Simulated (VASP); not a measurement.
# ScIn3N2 in VASP: further runs

Runs on ScIn3N2. Level: PBE. Tasks: single point.

Everything below comes from runs of VASP 6.6.1. Logs are shortened: lines on timing, memory, paths and dates and some standing lists are left out, and cuts for length are marked.

## Step 1: The cell of the first run

It takes space group P6/mmm (No. 191, hexagonal). The conventional cell has a = 6.245 Å, b = 6.245 Å, c = 5.126 Å, α = 90.00°, β = 90.00°, γ = 120.00°. Sc (site symmetry 6/mmm) has 2 N at 1.96 Å within 2.6 Å. Within 4.1 Å of In (site symmetry mmm) lie 4 In at 3.12 Å and 4 N at 3.18 Å and 4 Sc at 4.04 Å. Within 1.6 Å of N (site symmetry 6mm) lie 1 N at 1.21 Å.

The cell was generated, and may not be a known phase.

## Step 2: Single point, PBE

Contents of INCAR:

```
SYSTEM = ScIn3N2
ALGO = Normal
EDIFF = 1E-6
ENCUT = 600
GGA = PE
GGA_COMPAT = .FALSE.
ISIF = 2
ISMEAR = 0
LASPH = .TRUE.
LCHARG = .FALSE.
LREAL = .FALSE.
LWAVE = .FALSE.
NBANDS = 39
NELM = 120
PREC = Accurate
SIGMA = 0.15
```

Contents of KPOINTS:

```
k-points
0
G
  3 3 2
  0 0 0
```

Contents of POSCAR:

```
ScIn3N2
1.0
    6.2451631310     -0.0000000037      0.0000000000
   -3.1225815623      5.4084699241      0.0000000000
    0.0000000000      0.0000000000      5.1256321838
Sc In N
1 3 2
Direct
    0.6666666667      0.3333333333      0.5000000000
    0.1666593024      0.8333406976      0.0000000000
    0.1666593024      0.3333186049      0.0000000000
    0.6666813951      0.8333406976      0.0000000000
    0.6666666667      0.3333333333      0.8818079300
    0.6666666667      0.3333333333      0.1181920700
```

Potentials or basis: VASP PAW PBE potentials, release 64 (Sc_sv, In_d, N).

On the command line:

```
$ cat potpaw_PBE.64/Sc_sv/POTCAR potpaw_PBE.64/In_d/POTCAR potpaw_PBE.64/N/POTCAR > POTCAR
$ mpirun -np 1 vasp_std > vasp.out
```

OUTCAR:

```text
SYSTEM = ScIn3N2
   EDIFF = 1E-6
   ENCUT = 600
   GGA = PE
   ISIF = 2
   ISMEAR = 0
   LASPH = .TRUE.
   LREAL = .FALSE.
   NELM = 120
   PREC = Accurate

 ion  position               nearest neighbor table
   1  0.667  0.333  0.500-   5 1.96   6 1.96
   2  0.167  0.833  0.000-   4 3.12   3 3.12   4 3.12   3 3.12
   3  0.167  0.333  0.000-   4 3.12   2 3.12   4 3.12   2 3.12
   4  0.667  0.833  0.000-   2 3.12   3 3.12   2 3.12   3 3.12
   5  0.667  0.333  0.882-   6 1.21   1 1.96
   6  0.667  0.333  0.118-   5 1.21   1 1.96

  LATTYP: Found a hexagonal cell.
 ALAT       =     6.2451631310
 C/A-ratio  =     0.8207363165

  Lattice vectors:

 A1 = (   6.2451631310,  -0.0000000037,   0.0000000000)
 A2 = (  -3.1225815623,   5.4084699241,   0.0000000000)
 A3 = (   0.0000000000,   0.0000000000,   5.1256321838)

Analysis of symmetry for initial positions (statically):
=====================================================================
 Subroutine PRICEL returns:
 Original cell was already a primitive cell.

 Routine SETGRP: Setting up the symmetry group for a
 hexagonal supercell.

 Subroutine GETGRP returns: Found 12 space group operations
 (whereof 12 operations were pure point group operations)
 out of a pool of 24 trial point group operations.

The static configuration has the point symmetry D_3h.

Analysis of symmetry for dynamics (positions and initial velocities):
=====================================================================
 Subroutine PRICEL returns:
 Original cell was already a primitive cell.

 Routine SETGRP: Setting up the symmetry group for a
 hexagonal supercell.

 Subroutine GETGRP returns: Found 12 space group operations
 (whereof 12 operations were pure point group operations)
 out of a pool of 24 trial point group operations.

The dynamic configuration has the point symmetry D_3h.

 Subroutine INISYM returns: Found 12 space group operations
 (whereof 12 operations are pure point group operations),
 and found     1 'primitive' translations

----------------------------------------------------------------------------------------

                                     Primitive cell

  volume of cell :     173.1273

  direct lattice vectors                    reciprocal lattice vectors
     6.245163131 -0.000000004  0.000000000     0.160123920  0.092447588  0.000000000
    -3.122581562  5.408469924  0.000000000     0.000000000  0.184895176  0.000000000
     0.000000000  0.000000000  5.125632184     0.000000000  0.000000000  0.195097885

  length of vectors
     6.245163131  6.245163131  5.125632184     0.184895176  0.184895176  0.195097885

  position of ions in fractional coordinates (direct lattice)
     0.666666667  0.333333333  0.500000000
     0.166659302  0.833340698  0.000000000
     0.166659302  0.333318605  0.000000000
     0.666681395  0.833340698  0.000000000
     0.666666667  0.333333333  0.881807930
     0.666666667  0.333333333  0.118192070

  ion indices of the primitive-cell ions
   primitive index   ion index
                 1           1
                 2           2
                 3           3
                 4           4
                 5           5
                 6           6

----------------------------------------------------------------------------------------

 KPOINTS: k-points

Automatic generation of k-mesh.
 Grid dimensions read from file:
 generate k-points for:    3    3    2

 Generating k-lattice:

  Cartesian coordinates                     Fractional coordinates (reciprocal lattice)
     0.053374640  0.030815863  0.000000000     0.333333333  0.000000000  0.000000000
     0.000000000  0.061631725  0.000000000     0.000000000  0.333333333  0.000000000
     0.000000000  0.000000000  0.097548943     0.000000000  0.000000000  0.500000000

  Length of vectors
     0.061631725  0.061631725  0.097548943

  Shift w.r.t. Gamma in fractional coordinates (k-lattice)
     0.000000000  0.000000000  0.000000000

 Subroutine IBZKPT returns following result:
 ===========================================

 Found      6 irreducible k-points:

 Following reciprocal coordinates:
            Coordinates               Weight
  0.000000  0.000000  0.000000      1.000000
  0.333333  0.000000  0.000000      6.000000
  0.333333  0.333333  0.000000      2.000000
  0.000000  0.000000  0.500000      1.000000
  0.333333  0.000000  0.500000      6.000000
  0.333333  0.333333  0.500000      2.000000
   k-points           NKPTS =      6   k-points in BZ     NKDIM =      6   number of bands    NBANDS=     39
   number of dos      NEDOS =    301   number of ions     NIONS =      6
   total plane-waves  NPLWV = 105000
   dimension x,y,z NGX =    50 NGY =   50 NGZ =   42
   dimension x,y,z NGXF=   100 NGYF=  100 NGZF=   84
   ions per type =               1   3   2
   NGX,Y,Z   is equivalent  to a cutoff of  13.31, 13.31, 13.62 a.u.
   NGXF,Y,Z  is equivalent  to a cutoff of  26.62, 26.62, 27.24 a.u.
 SYSTEM =  ScIn3N2
   PREC   = accura    normal or accurate (medium, high low for compatibility)
   ISTART =      0    job   : 0-new  1-cont  2-samecut
   ICHARG =      2    charge: 1-file 2-atom 10-const
   ISPIN  =      1    spin polarized calculation?
   LNONCOLLINEAR =      F non collinear calculations
   LSORBIT =      F    spin-orbit coupling
   LASPH  =      T    aspherical Exc in radial PAW
   ENCUT  =  600.0 eV  44.10 Ry    6.64 a.u.  12.47 12.47 10.24*2*pi/ulx,y,z
   NELM   =    120;   NELMIN=  2; NELMDL= -5     # of ELM steps
   EDIFF  = 0.1E-05   stopping-criterion for ELM
   LREAL  =      F    real-space projection
   EDIFFG = 0.1E-04   stopping-criterion for IOM
   NSW    =      0    number of steps for IOM
   IBRION =     -1    ionic relax: 0-MD 1-quasi-New 2-CG
   NFREE  =      0    steps in history (QN), initial steepest desc. (CG)
   ISIF   =      2    stress and relaxation
   ISYM   =      2    0-nonsym 1-usesym 2-fastsym
   POTIM  = 0.5000    time-step for ionic-motion
   TEBEG  =    0.0;   TEEND  =   0.0 temperature during run
   PSTRESS=    0.0 pullay stress
   NELECT =      60.0000    total number of electrons
   NUPDOWN=      -1.0000    fix difference up-down
   EMIN   =  10.00;   EMAX   =-10.00  energy-range for DOS
   EFERMI =   0.00;   METHOD = LEGACY
   ISMEAR =     0;   SIGMA  =   0.15  broadening in eV -4-tet -1-fermi 0-gaus
   EFERMI_NEDOS =   21; number of points for ismear=-14 and -15
   IALGO  =     38    algorithm
   IMIX   =      4    mixing-type and parameters
     AMIX     =   0.40;   BMIX     =  1.00
     AMIX_MAG =   1.60;   BMIX_MAG =  1.00
  volume/ion in A,a.u.               =      28.85       194.72
  Fermi-wavevector in a.u.,A,eV,Ry     =   1.149926  2.173046 17.991401  1.322331
  Thomas-Fermi vector in A             =   2.286593
   LORBIT       =      0    0 simple, 1 ext, 2 COOP (PROOUT), +10 PAW based schemes
   GGA     = PE    functional components
   LHFCALC =     F    Hartree Fock is set to
   AEXX    =    0.0000 exact exchange contribution
   IVDW    =     0    specifies the selected vdW correction
   LEPSILON=     F    determine dielectric tensor
   LRPA    =     F    only Hartree local field effects (RPA)
 non-spin polarized calculation
 Gauss-broadening in eV      SIGMA  =   0.15
  energy-cutoff  :      600.00
  volume of cell :      173.13
 maximum number of plane-waves:      5816
 NGX is ok and might be reduce to    50

 number of electron      59.9999997 magnetization

 Free energy of the ion-electron system (eV)
  ---------------------------------------------------
  ext. energy  EPLUGINS =         0.00000000
  ---------------------------------------------------
  free energy    TOTEN  =       -29.54041750 eV

  energy without entropy =      -29.50404882  energy(sigma->0) =      -29.52223316

 E-fermi :   3.4386     XC(G=0):  -8.3868

 val. band max:        3.3895645330   @ k =   0.3333   0.0000   0.5000
 cond. band min:       3.4461351137   @ k =   0.3333   0.3333   0.5000
 fundamental gap:      0.0565705807
 Fermi energy:         3.4386442393

 k-point     1 :       0.0000    0.0000    0.0000
  band No.  band energies     occupation
      1     -46.5872      2.00000
      2     -25.3897      2.00000
      3     -25.3897      2.00000
      4     -25.1154      2.00000
      5     -18.2449      2.00000
      6     -11.4887      2.00000
[... 31 lines left out ...]
     38       7.1784      0.00000
     39       8.1484      0.00000

 k-point     2 :       0.3333    0.0000    0.0000
  band No.  band energies     occupation
      1     -46.5872      2.00000
      2     -25.3897      2.00000
      3     -25.3897      2.00000
      4     -25.1154      2.00000
      5     -18.2415      2.00000
      6     -11.4343      2.00000
[... 31 lines left out ...]
     38       6.9791      0.00000
     39       7.3986      0.00000

 k-point     3 :       0.3333    0.3333    0.0000
  band No.  band energies     occupation
      1     -46.5872      2.00000
      2     -25.3897      2.00000
      3     -25.3897      2.00000
      4     -25.1154      2.00000
      5     -18.2397      2.00000
      6     -11.3506      2.00000
[... 31 lines left out ...]
     38       6.8859      0.00000
     39       7.0168      0.00000

 k-point     4 :       0.0000    0.0000    0.5000
  band No.  band energies     occupation
      1     -46.5872      2.00000
      2     -25.3893      2.00000
      3     -25.3893      2.00000
      4     -25.1410      2.00000
      5     -18.0964      2.00000
      6     -11.4878      2.00000
[... 31 lines left out ...]
     38       6.4216      0.00000
     39       6.6162      0.00000

 k-point     5 :       0.3333    0.0000    0.5000
  band No.  band energies     occupation
      1     -46.5872      2.00000
      2     -25.3893      2.00000
      3     -25.3893      2.00000
      4     -25.1410      2.00000
      5     -18.0929      2.00000
      6     -11.4336      2.00000
[... 31 lines left out ...]
     38       5.8661      0.00000
     39       6.1769      0.00000

 k-point     6 :       0.3333    0.3333    0.5000
  band No.  band energies     occupation
      1     -46.5872      2.00000
      2     -25.3893      2.00000
      3     -25.3893      2.00000
      4     -25.1410      2.00000
      5     -18.0911      2.00000
      6     -11.3504      2.00000
[... 31 lines left out ...]
     38       5.7857      0.00000
     39       6.1093      0.00000

------------------------ aborting loop because EDIFF is reached ----------------------------------------

  FORCE on cell =-STRESS in cart. coord.  units (eV):
  Direction    XX          YY          ZZ          XY          YZ          ZX
  --------------------------------------------------------------------------------------
  -------------------------------------------------------------------------------------
  Total        0.0836904      0.0836904      0.5046780     -0.0000000     -0.0000000      0.0000000
  in kB        0.7744985      0.7744985      4.6704559     -0.0000000     -0.0000000      0.0000000
  external PRESSURE =       2.0731509 kB  Pullay stress =       0.0000000 kB

 VOLUME and BASIS-vectors are now :
 -----------------------------------------------------------------------------
  energy-cutoff  :      600.00
  volume of cell :      173.13
      direct lattice vectors                 reciprocal lattice vectors
     6.245163131 -0.000000004  0.000000000     0.160123920  0.092447588  0.000000000
    -3.122581562  5.408469924  0.000000000     0.000000000  0.184895176  0.000000000
     0.000000000  0.000000000  5.125632184     0.000000000  0.000000000  0.195097885

 POSITION                                       TOTAL-FORCE (eV/Angst)
 -----------------------------------------------------------------------------------
      3.12258      1.80282      2.56282         0.000000      0.000000      0.000000
     -1.56136      4.50710      0.00000         0.000729     -0.000421      0.000000
      0.00000      1.80274      0.00000         0.000000      0.000842      0.000000
      1.56136      4.50710      0.00000        -0.000729     -0.000421      0.000000
      3.12258      1.80282      4.51982         0.000000      0.000000     -0.188220
      3.12258      1.80282      0.60581         0.000000      0.000000      0.188220
 -----------------------------------------------------------------------------------
    total drift:                               -0.000001      0.000000      0.000000

  FREE ENERGIE OF THE ION-ELECTRON SYSTEM (eV)
  ---------------------------------------------------
  free  energy   TOTEN  =       -29.5404174996 eV

  energy  without entropy=      -29.5040488223  energy(sigma->0) =      -29.52223316
```

Run time: 83 s. Hardware: 1 thread of Intel Xeon 8481C, shared host; peak memory 0.32 GiB.

Results:

```
Free energy            : -29.5404 eV
Pressure               : 0.2 GPa
Largest force          : 0.188 eV/Å
Band gap on the k mesh : zero (bands 30 and 31 overlap by 0.76 eV)
```

Forces in eV/Å, atoms in the order of the input:
```
Sc   0.000  0.000  0.000
In   0.001  0.000  0.000
In   0.000  0.001  0.000
In  -0.001  0.000  0.000
N    0.000  0.000 -0.188
N    0.000  0.000  0.188
```

Stress tensor (GPa, compression positive):
```
0.08 0.00 0.00
0.00 0.08 0.00
0.00 0.00 0.47
```

Caveat: the k points lie up to 0.61 Å⁻¹ apart, too coarse for converged energies and pressures of a metal; the standard files for N, O and F lose accuracy on very short bonds; spin-orbit coupling is left out, which moves the levels of the heavy elements.

## Step 3: Single point, PBE

This run uses another cell than the first one, of 17.67 Å³/atom.

Contents of INCAR:

```
SYSTEM = ScIn3N2
ALGO     = Normal         ! electronic algorithm
EDIFF    = 1E-6           ! SCF threshold, eV
ENCUT    = 600            ! plane-wave cutoff, eV
GGA      = PE             ! functional
GGA_COMPAT= .FALSE.      
ISIF     = 2              ! what is computed and relaxed
ISMEAR   = 0              ! smearing method
LASPH    = .TRUE.         ! aspherical terms in the spheres
LCHARG   = .FALSE.        ! write CHGCAR
LREAL    = .FALSE.        ! projectors in reciprocal space
LWAVE    = .FALSE.        ! write WAVECAR
NBANDS   = 39             ! bands
NELM     = 120            ! most SCF steps
PREC     = Accurate       ! precision mode
SIGMA    = 0.15           ! smearing width, eV
```

Contents of KPOINTS:

```
k-points
0
G
  3 3 3
  0 0 0
```

Contents of POSCAR:

```
ScIn3N2
1.0
    5.9640199797      0.0000000030      0.0000000000
   -2.9820099924      5.1649928097      0.0000000000
    0.0000000000      0.0000000000      3.4411840228
Sc In N
1 3 2
Direct
    0.0000000000      0.0000000000      0.3061864699
    0.5000000000      0.0000000000      0.8066025084
    0.0000000000      0.5000000000      0.8066025084
    0.5000000000      0.5000000000      0.8066025084
    0.3333333333      0.6666666667      0.3044154824
    0.6666666667      0.3333333333      0.3044154824
```

Potentials or basis: VASP PAW PBE potentials, release 64 (Sc_sv, In_d, N).

On the command line:

```
$ cat potpaw_PBE.64/Sc_sv/POTCAR potpaw_PBE.64/In_d/POTCAR potpaw_PBE.64/N/POTCAR > POTCAR
$ mpirun -np 1 vasp_std > vasp.out
```

Wall time 70 s (1 thread of Intel Xeon 8481C, shared host); peak memory 0.25 GiB.

The run converged. Its results:

```yaml
Free_energy: -27.2148 eV
Pressure: 0.2 GPa
Largest_force: 0.022 eV/Å
Band_gap_on_the_k_mesh: zero (bands 30 and 31 overlap by 0.58 eV)
```

Forces in eV/Å, atoms in the order of the input:
```
Sc   0.000  0.000  0.001
In   0.000  0.000 -0.015
In   0.000  0.000 -0.015
In   0.000  0.000 -0.015
N    0.000  0.000  0.022
N    0.000  0.000  0.022
```

Stress tensor (GPa, compression positive):
```
0.10 0.00 0.00
0.00 0.10 0.00
0.00 0.00 0.29
```

Levels at points of the mesh, in eV from the Fermi level:
```csv
k point,band 27,band 28,band 29,band 30,band 31,band 32,band 33,band 34
"(0.00, 0.00, 0.00)",-3.13,-1.21,-0.01,0.55,0.55,1.23,1.23,1.31
```

Caveat: the k points lie up to 0.61 Å⁻¹ apart, too coarse for converged energies and pressures of a metal; spin-orbit coupling is left out, which moves the levels of the heavy elements.

The gap in the log of VASP goes by the Fermi energy; the results here count the filled bands.